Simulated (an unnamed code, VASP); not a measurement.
# Two plane-wave programs on Ta2Cu

```
Ta Cu
1.0
     0.00000    3.59696    3.59696
     3.59696    0.00000    3.59696
     3.59696    3.59696    0.00000
Ta Cu
4 2
Direct
  0.62500 0.62500 0.62500
  0.12500 0.62500 0.62500
  0.62500 0.62500 0.12500
  0.62500 0.12500 0.62500
  0.00000 0.00000 0.00000
  0.25000 0.25000 0.25000
```

Alike in both runs: task relaxation of cell and atoms; functional PBE; k mesh 4 × 4 × 4; occupations gaussian, width 0.1 eV; no spin polarisation.

```csv
,VASP,unnamed code
version,VASP 6.6.1,unnamed code
potentials or method,"VASP PAW PBE potentials, release 64 (Ta_pv, Cu), cutoff 600 eV","scalar-relativistic, plane waves, PAW"
valence electrons in the cell,66,90
```

|  | VASP | unnamed code | unnamed code less VASP |
| --- | --- | --- | --- |
| gap on the k mesh at the Fermi level, each at its own relaxed structure (eV) | none | none | - |
| relaxed volume (Å³/atom) | 18.41 | 18.31 | -0.100 |
| relaxed cell length with the largest relative difference (Å) | 5.386 | 5.376 | -0.0097 |

A gap of «none» marks a metal or a gap that the smearing closes. VASP's potentials hold 66 valence electrons a cell and the unnamed code's 90, so a difference there can come from the potentials and not from the codes.

The k mesh is coarse, so the values compare programs but aren't converged. Spin-orbit coupling is off throughout. Noted on VASP's run: the volume moved by over 15 %.

Cost of the runs:

- unnamed code: 15 s of wall time on 1 thread of an Arm Neoverse V2, started by `dft run input.yaml --threads 1 --pin off --max-ram 2560MiB --backend cpu --events-out ev --progress --plain --runs-dir out`.

Each run was timed once on a shared host, so it is rough. The unnamed code's time covers its whole relaxation, of 5 steps. The unnamed code was a development build. These times show the scale of the cost.
